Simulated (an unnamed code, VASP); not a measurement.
**MgS in VASP and in the unnamed code**

Contents of INCAR:

```
PREC = Accurate
ENCUT = 520
EDIFF = 1E-7
ISMEAR = 0
SIGMA = 0.02
LREAL = F
LASPH = T
NELM = 100
ALGO = Normal
ISIF = 2
LWAVE = F
LCHARG = F
GGA = PS
IBRION = 2
NSW = 60
EDIFFG = -0.008
```

The input KPOINTS:

```
Automatic mesh
0
Gamma
  9 9 4
```

The input POSCAR:

```
MgS
1.0
    4.0287906923      0.0000000000      0.0000000000
   -2.0143953462      3.4890350861      0.0000000000
    0.3849115323      0.0000000000      6.4151922057
Mg S
2 2
Direct
    0.6634280975      0.3337651405      0.4965353956
    0.3296629569      0.6662348595      0.9965353956
    0.3371322676      0.6673555893      0.3784636044
    0.6697766782      0.3326444107      0.8784636044
```

Input for the unnamed code:

```yaml
crystal:
  lattice:
    - [4.0287906923, 0.0, 0.0]
    - [-2.0143953462, 3.4890350861, 0.0]
    - [0.3849115323, 0.0, 6.4151922057]
  atoms:
    - { symbol: Mg, position: [0.6634280975, 0.3337651405, 0.4965353956] }
    - { symbol: Mg, position: [0.3296629569, 0.6662348595, 0.9965353956] }
    - { symbol: S, position: [0.3371322676, 0.6673555893, 0.3784636044] }
    - { symbol: S, position: [0.6697766782, 0.3326444107, 0.8784636044] }
basis:
  ecutwfc: 420
kpoints:
  mp_grid: { grid: [9, 9, 4] }
hamiltonian:
  xc: pbesol
scf:
  occupations: { method: gaussian, width: 0.02 }
output:
  forces: true
  stress: true
  eigenvalues: true
relax:
  adjacent_minimum: "off"
  f_tol: 0.008
  max_steps: 40
```

Change from the starting cell: shear of c along a, cell held, atoms relaxed: +6.0 %.

Alike in both runs: task relaxation of the atoms; functional PBEsol; k mesh 9 × 9 × 4; occupations gaussian, width 0.02 eV; no spin polarisation.

```csv
,VASP,unnamed code
version,VASP 6.6.1,unnamed code
potentials or method,"VASP PAW PBE potentials, release 64 (Mg, S)","scalar-relativistic, plane waves, PAW"
plane-wave cutoff (eV),520,420
valence electrons in the cell,16,32
```

The unnamed code gave:

| Quantity | Value |
| --- | --- |
| gap on the k mesh at the Fermi level, each at its own relaxed structure (eV) | 3.20 |

Problem. Which values does VASP return?

Solution. gap on the k mesh at the Fermi level, each at its own relaxed structure (eV): 3.21.

VASP's potentials were made for PBE, not for PBEsol. VASP's potentials hold 16 valence electrons a cell and the unnamed code's 32, so a difference there can come from the potentials and not from the codes. The unnamed code's warnings: stress scf threshold loose.

Time and hardware:

- unnamed code: 37 s of wall time on 1 thread of an Intel Xeon Platinum 8175M (Skylake/Cascade Lake), started by `dft run input.yaml --threads 1 --pin off --max-ram 2560MiB --backend cpu --events-out ev --progress --plain --runs-dir out`.

Each time is that of a single run on a host shared with other jobs, which can slow it. The unnamed code's time covers its whole relaxation, of 3 steps. The unnamed code was a development build.
